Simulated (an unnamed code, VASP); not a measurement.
This is a calculation of GeSe for the unnamed code.

The input input.yaml:

```yaml
crystal:
  lattice:
    - [11.0016223539, 0.0, 0.0]
    - [0.0, 3.8949209817, 0.0]
    - [0.0, 0.0, 4.4659041622]
  atoms:
    - { symbol: Se, position: [0.148, 0.25, 0.503] }
    - { symbol: Se, position: [0.648, 0.25, 0.997] }
    - { symbol: Se, position: [0.352, 0.75, 0.003] }
    - { symbol: Se, position: [0.852, 0.75, 0.497] }
    - { symbol: Ge, position: [0.879, 0.25, 0.106] }
    - { symbol: Ge, position: [0.379, 0.25, 0.394] }
    - { symbol: Ge, position: [0.621, 0.75, 0.606] }
    - { symbol: Ge, position: [0.121, 0.75, 0.894] }
hamiltonian:
  xc: rpbe
  pseudopotentials: { kind: paw }
  dispersion: d3bj
kpoints:
  mp_grid: { grid: [3, 7, 6] }
scf:
  occupations: { method: fermi_dirac, width: 0.05 }
output:
  forces: true
  stress: true
  eigenvalues: true
```

Potentials or basis: unnamed-code PAW.

Launch:

```console
$ dft run input.yaml --threads 2 --pin off --max-ram 5120MiB --backend cpu --events-out ev --progress --plain --runs-dir out
```

**Question.** Translate it to VASP 6.6.1. Potentials there: VASP PAW PBE potentials, release 64 (Se, Ge_d).

**Answer.** As run (the cutoff follows the program's own potentials):

The input INCAR:

```
SYSTEM = GeSe
PREC = Accurate
ENCUT = 500
EDIFF = 1E-6
ISMEAR = -1
SIGMA = 0.05
LREAL = .False.
LASPH = .True.
NELM = 120
ALGO = Normal
ISIF = 2
LWAVE = .False.
LCHARG = .True.
GGA = RP
IVDW = 12
LELF = .True.
LVHAR = .True.
NBANDS = 50
GGA_COMPAT = .False.
```

Contents of KPOINTS:

```
Automatic mesh
0
Gamma
  3 7 6
  0 0 0
```

POSCAR

```
GeSe
1.0
   11.0016223539      0.0000000000      0.0000000000
    0.0000000000      3.8949209817      0.0000000000
    0.0000000000      0.0000000000      4.4659041622
Se Ge
4 4
Direct
    0.1480000000      0.2500000000      0.5030000000
    0.6480000000      0.2500000000      0.9970000000
    0.3520000000      0.7500000000      0.0030000000
    0.8520000000      0.7500000000      0.4970000000
    0.8790000000      0.2500000000      0.1060000000
    0.3790000000      0.2500000000      0.3940000000
    0.6210000000      0.7500000000      0.6060000000
    0.1210000000      0.7500000000      0.8940000000
```

Potentials or basis: VASP PAW PBE potentials, release 64 (Se, Ge_d).

Launch:

```sh
$ cat potpaw_PBE.64/Se/POTCAR potpaw_PBE.64/Ge_d/POTCAR > POTCAR
$ mpirun -np 1 vasp_std > vasp.out
```

Both were run:

|  | VASP | unnamed code | unnamed code less VASP |
| --- | --- | --- | --- |
| gap on the k mesh at the Fermi level (eV) | 0.79 | 0.80 | +0.007 |
| least direct gap on the mesh (eV) | 0.87 | 0.88 | +0.009 |
| pressure (GPa) | -7.2 | -7.3 | -0.01 |
| traceless stress, the component that is largest in VASP (GPa) | 0.36 | 0.35 | -0.007 |
| rms of the force components (eV/Å) | 0.049 | 0.054 | +0.0056 |

VASP's potentials were made for PBE, not for RPBE. Atom by atom the forces differ by 0.008 eV/Å (rms over components). VASP's potentials hold 80 valence electrons a cell and the unnamed code's 120, so a difference there can come from the potentials and not from the codes.

Noted on the unnamed code's run: odd divisions of the mesh miss points on the zone boundary, where band edges often lie, so the gap on the mesh can be too wide.

How long it took:

- unnamed code: 15 s of wall time on 2 threads of an Arm Neoverse V1, started by `dft run input.yaml --threads 2 --pin off --max-ram 5120MiB --backend cpu --events-out ev --progress --plain --runs-dir out`.

Each time is that of a single run on a shared host, so it is rough. A time includes anything else that the run computed. The unnamed code was a development build.
